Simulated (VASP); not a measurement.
Set up this calculation in VASP 6.6.1, as the native input.

| Item | Value |
| --- | --- |
| Task | single point |
| Functional | PBE |
| Dispersion | D3(BJ) |
| Potentials or basis | VASP PAW PBE potentials, release 64 (Si, O, H) |
| Cutoff | 520 eV |
| k mesh | 3 × 5 × 1 |
| Occupations | gaussian, width 0.05 eV |
| Spin | no spin polarisation |
| Dipole correction | yes |
| Further INCAR settings | ALGO = Normal; EDIFF = 1e-06; NBANDS = 56; NELMDL = -8 |

The structure of Si4HO4 lies in POSCAR:

```
Si4HO4
1.0
    8.8696437380      0.0000000000      0.0000000000
    0.0000000000      5.3494806266      0.0000000000
    0.0000000000      0.0000000000     20.1071914814
Si O H
8 8 2
Direct
    0.0839915827      0.1250000000      0.3037317015
    0.0839915827      0.6250000000      0.3037317015
    0.5839915827      0.1250000000      0.3037317015
    0.5839915827      0.6250000000      0.3037317015
    0.3339915827      0.3750000000      0.1989337996
    0.3339915827      0.8750000000      0.1989337996
    0.8339915827      0.3750000000      0.1989337996
    0.8339915827      0.8750000000      0.1989337996
    0.1960084173      0.3750000000      0.2666255881
    0.1960084173      0.8750000000      0.2666255881
    0.6960084173      0.3750000000      0.2666255881
    0.6960084173      0.8750000000      0.2666255881
    0.9460084173      0.1250000000      0.2360399130
    0.9460084173      0.6250000000      0.2360399130
    0.4460084173      0.1250000000      0.2360399130
    0.4460084173      0.6250000000      0.2360399130
    0.6400000000     -0.0858961892      0.4529320512
    0.6400000000      0.0858961892      0.4529320512
```

The input as run:

INCAR

```
SYSTEM = Si4HO4
PREC     = Accurate       ! precision mode
ENCUT    = 520            ! plane-wave cutoff, eV
EDIFF    = 1E-6           ! SCF threshold, eV
ISMEAR   = 0              ! smearing method
SIGMA    = 0.05           ! smearing width, eV
LREAL    = .False.        ! projectors in reciprocal space
LASPH    = .True.         ! aspherical terms in the spheres
NELM     = 120            ! most SCF steps
ALGO     = Normal         ! electronic algorithm
ISIF     = 2              ! what is computed and relaxed
LWAVE    = .False.        ! write WAVECAR
LCHARG   = .True.         ! write CHGCAR
LDIPOL   = .True.       
IDIPOL   = 3            
DIPOL    = 0.5 0.5 0.274
GGA      = PE             ! functional
IVDW     = 12             ! dispersion correction
LELF     = .True.         ! ELF
LVHAR    = .True.       
LVACPOTAV= .True.       
NBANDS   = 56             ! bands
GGA_COMPAT= .False.      
NELMDL   = -8
```

KPOINTS

```
regular mesh
0
Gamma
  3 5 1
  0 0 0
```

Potentials or basis: VASP PAW PBE potentials, release 64 (Si, O, H).

Command:

```console
$ cat potpaw_PBE.64/Si/POTCAR potpaw_PBE.64/O/POTCAR potpaw_PBE.64/H/POTCAR > POTCAR
$ mpirun -np 1 vasp_std > vasp.out
```

It gave:

```
Largest force              : 3.418 eV/Å
Band gap on the k mesh     : 1.45 eV
Dispersion energy per atom : -0.111 eV
```

Run time: 27 min on 1 thread of Oxide Virtual Turin-like Processor (shared host), peak memory 0.93 GiB.
